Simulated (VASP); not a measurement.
Input of a VASP 6.6.1 run:

Contents of INCAR:

```
SYSTEM = HPt16
ALGO = Normal ; DIPOL = 0.5 0.5 0.471
EDIFF = 1E-7 ; ENCUT = 520
GGA = PE ; IDIPOL = 3
ISIF = 2 ; ISMEAR = 0
LASPH = .True. ; LCHARG = .False.
LDIPOL = .True. ; LREAL = Auto
LWAVE = .False. ; NBANDS = 94
NELM = 100 ; PREC = Accurate
SIGMA = 0.1
```

The input KPOINTS:

```
k-points
0
Gamma
  6 6 1
  0 0 0
```

The input POSCAR:

```
HPt16
1.0
    5.6145890043      0.0000000000      0.0000000000
   -2.8072945021      4.8623767095      0.0000000000
    0.0000000000      0.0000000000     25.8764390880
Pt H
16 1
Direct
    0.3333333333      0.1666666667      0.3284841462
    0.3333333333      0.6666666667      0.3284841462
    0.8333333333      0.1666666667      0.3284841462
    0.8333333333      0.6666666667      0.3284841462
    0.6666666667      0.3333333333      0.4170645863
    0.6666666667      0.8333333333      0.4170645863
    0.1666666667      0.3333333333      0.4170645863
    0.1666666667      0.8333333333      0.4170645863
    0.0004283155      0.4995716845      0.5048770601
    0.0004283155      0.0008566311      0.5048770601
    0.4991433689      0.4995716845      0.5048770601
    0.5000000000      0.0000000000      0.5053269222
    0.3367718293      0.6735436587      0.5954135870
    0.3367718293      0.1632281707      0.5954135870
    0.8333333333      0.6666666667      0.5930378743
    0.8264563413      0.1632281707      0.5954135870
    0.1666666667      0.3333333333      0.6282398234
```

Potentials or basis: VASP PAW PBE potentials, release 64 (Pt, H).

Run with:

```sh
$ cat potpaw_PBE.64/Pt/POTCAR potpaw_PBE.64/H/POTCAR > POTCAR
$ mpirun -np 1 vasp_std > vasp.out
```

Predict the largest force.

0.122 eV/Å.

Predict the band gap on the k mesh.

zero (an odd number of electrons rules out a gap without spin polarisation).

Forces on the atoms (eV/Å):
```
Pt  -0.015  0.009 -0.025
Pt   0.000 -0.017 -0.025
Pt   0.015  0.009 -0.025
Pt   0.000  0.000 -0.084
Pt   0.000  0.001  0.034
Pt   0.000  0.000  0.034
Pt   0.000  0.000  0.122
Pt   0.000  0.000  0.034
Pt  -0.002  0.001  0.003
Pt   0.000 -0.002  0.003
Pt   0.002  0.001  0.003
Pt   0.000  0.000 -0.020
Pt   0.000  0.017 -0.018
Pt   0.015 -0.009 -0.018
Pt   0.000  0.000 -0.023
Pt  -0.015 -0.009 -0.018
H    0.000  0.000  0.023
```

Caveat: spin-orbit coupling is left out, which moves the levels of the heavy elements.

Timing: the PBE single point behind this (17 atoms in its input) took 16 min (wall time) on one MPI rank of AMD EPYC 9R45 (Zen 5). The host was shared, so the time is rough.
